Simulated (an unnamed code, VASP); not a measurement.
# One calculation of InAs, two programs

```
In As
1.0
     0.02585    3.03930    3.01345
     3.03930    0.02585    3.01345
     3.06515    3.06515    0.00000
In As
1 1
Direct
  0.00151 0.00151 0.99849
  0.24849 0.24849 0.25151
```

Change from the starting cell: strained cell.

Alike in both runs: functional PBEsol; k mesh 10 × 10 × 10; occupations gaussian, width 0.1 eV; no spin polarisation.

The unnamed code relaxed the structure, and its values are those at the end. VASP's run is a single point on that final structure, the one shown.

|  | VASP | unnamed code |
| --- | --- | --- |
| version | VASP 6.6.1 | unnamed code |
| potentials or method | VASP PAW PBE potentials, release 64 (In_d, As) | scalar-relativistic, plane waves, PAW |
| plane-wave cutoff (eV) | 500 | 600 |
| valence electrons in the cell | 18 | 28 |

|  | VASP | unnamed code | unnamed code less VASP |
| --- | --- | --- | --- |
| gap on the k mesh at the Fermi level (eV) | none | none | - |
| pressure (GPa) | 0.8 | 0.7 | -0.08 |

VASP's potentials were made for PBE, not for PBEsol, and the unnamed code warns of the same on its side. A gap of «none» marks a metal or a gap that the smearing closes. VASP's potentials hold 18 valence electrons a cell and the unnamed code's 28, so a difference there can come from the potentials and not from the codes. The unnamed code's warnings: stress scf threshold loose.

How long it took:

- unnamed code: 26 s of wall time on 3 threads of an Intel Xeon at 2.3 GHz, started by `dft run input.yaml --threads 3 --pin off --max-ram 6144MiB --backend cpu --events-out ev --progress --plain --runs-dir out`.

Each run was timed once on a host shared with other jobs, which can slow it. The unnamed code's time covers its whole relaxation, of 3 steps. The unnamed code was a development build. These times show the scale of the cost.
